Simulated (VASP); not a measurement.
Write the native input for VASP 6.6.1 that does the following.

```
Task                   : single point
Functional             : PBE
Potentials or basis    : VASP PAW PBE potentials, release 64 (Si, Ni, H)
Cutoff                 : 520 eV
k mesh                 : 3 × 2 × 3
Occupations            : methfessel-paxton, width 0.1 eV
Spin                   : no spin polarisation
Dipole correction      : no
Further INCAR settings : LREAL = Auto; ALGO = Normal; EDIFF = 1e-07; NBANDS = 134
```

The structure of Si16Ni16H (a cell with a defect) lies in POSCAR:

```
Si16Ni16H
1.0
   -5.1384090900      3.3970616900      5.5985037400
    5.1384090900     -3.3970616900      5.5985037400
    5.1384090900      3.3970616900     -5.5985037400
Si Ni H
16 16 1
Direct
    0.1667064000      0.2071449496      0.7869100549
    0.1666477918      0.7112840212      0.2897668504
    0.6707108461      0.2068508356      0.2903408774
    0.6723445257      0.7115656556      0.7952302044
    0.3369979137      0.2916176655      0.2061613621
    0.3336523829      0.8009003012      0.7182037357
    0.8314081766      0.3001525687      0.7196927022
    0.8316846034      0.7986050836      0.2183566499
    0.3318647140      0.1214465981      0.5398895314
    0.3324007055      0.6231896215      0.0395612763
    0.8323212523      0.1211425431      0.0404273628
    0.8347980090      0.6232889737      0.5419698052
    0.1596777803      0.3809406447      0.4718287428
    0.1683312248      0.8855884379      0.9683707329
    0.6688211935      0.3869418722      0.9687337220
    0.6700066290      0.8881450306      0.4689843800
    0.4698634822      0.1032384141      0.8836585488
    0.4708549667      0.6019577119      0.3818909777
    0.9672203807      0.0996021836      0.3831308198
    0.9685134282      0.6025483883      0.8845438362
    0.0321070632      0.4064962098      0.1268812543
    0.0324437513      0.9055641078      0.6253353137
    0.5305630494      0.4067198980      0.6255281779
    0.5314689615      0.9052149557      0.1240110251
    0.0293261218      0.4153228291      0.6370758563
    0.0325361330      0.9156868125      0.1344901530
    0.5330794206      0.4153157149      0.1333182755
    0.5321040842      0.9142287500      0.6326996937
    0.4687465469      0.0943785904      0.3751649315
    0.4679569439      0.5934175047      0.8734202091
    0.9699799992      0.0944274847      0.8763561829
    0.9702786304      0.5932374658      0.3759285998
    0.3222905820      0.4657754124      0.3939557157
```

One way to write it, as run:

INCAR

```
SYSTEM = Si16Ni16H
  ALGO = Normal
  EDIFF = 1E-7
  ENCUT = 520
  GGA = PE
  ISIF = 2
  ISMEAR = 1
  LASPH = .True.
  LCHARG = .True.
  LELF = .True.
  LREAL = Auto
  LVHAR = .True.
  LWAVE = .False.
  NBANDS = 134
  NELM = 80
  PREC = Accurate
  SIGMA = 0.1
```

KPOINTS

```
k-points
0
Gamma
  3 2 3
  0 0 0
```

Potentials or basis: VASP PAW PBE potentials, release 64 (Si, Ni, H).

Command:

```bash
$ cat potpaw_PBE.64/Si/POTCAR potpaw_PBE.64/Ni/POTCAR potpaw_PBE.64/H/POTCAR > POTCAR
$ mpirun -np 1 vasp_std > vasp.out
```

Results of the run:

The pressure is 1.5 GPa. The largest force is 0.021 eV/Å and the band gap on the k mesh is zero (an odd number of electrons rules out a gap without spin polarisation).

Caveat: the k points lie up to 0.41 Å⁻¹ apart, too coarse for converged energies and pressures of a metal; an odd number of electrons without spin polarisation forces a metal; a magnetic or distorted state may lie lower.

Wall time 87 min on 1 thread of Intel Xeon 8259CL (shared host), peak memory 0.79 GiB.
